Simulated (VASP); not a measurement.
Input of a VASP 6.6.1 run:

File INCAR:

```
ALGO = Normal ; EDIFF = 1E-6
ENCUT = 600 ; GGA = PE
GGA_COMPAT = False ; ISIF = 2
ISMEAR = -1 ; ISYM = 0
LASPH = True ; LCHARG = True
LELF = True ; LREAL = False
LVHAR = True ; LWAVE = False
NBANDS = 30 ; NELM = 120
PREC = Accurate ; SIGMA = 0.27211386245988
```

Contents of KPOINTS:

```
Automatic mesh
0
Gamma
  4 1 1
  0.25 0.25 0.25
```

The input POSCAR:

```
YCu2S2
1.0
    3.9274043162      0.0000000000      0.0000000000
   -1.9637021581      3.4012319087      0.0000000000
    0.0000000000      0.0000000000      6.4141120000
Y Cu S
1 2 2
Direct
    0.0000000000      0.0000000000      0.0000000000
    0.6666666667      0.3333333333      0.6583610000
    0.3333333333      0.6666666667      0.3416390000
    0.6666666667      0.3333333333      0.2673940000
    0.3333333333      0.6666666667      0.7326060000
```

Potentials or basis: VASP PAW PBE potentials, release 64 (Y_sv, Cu, S).

Command:

```bash
$ cat potpaw_PBE.64/Y_sv/POTCAR potpaw_PBE.64/Cu/POTCAR potpaw_PBE.64/S/POTCAR > POTCAR
$ mpirun -np 1 vasp_std > vasp.out
```

Predict the band gap on the k mesh.

zero (an odd number of electrons rules out a gap without spin polarisation).

Estimate the largest force.

0.142 eV/Å.

Estimate the pressure.

0.9 GPa.

Stress tensor (GPa, compression positive):
```
 2.18 -0.49  1.54
-0.49 -1.33 -1.93
 1.54 -1.93  1.77
```

Caveat: the k points lie up to 0.80 Å⁻¹ apart, too coarse for converged energies and pressures of a metal; so wide a smearing shifts energies and pressures. With open d or f shells a metallic result of PBE can be an artefact of self-interaction; +U or a hybrid may open a gap.

Time and hardware: the PBE single point behind this (5 atoms in its input) took 61 s on one MPI rank of Intel Xeon 8259CL. The host was shared with other jobs, which can slow a run.
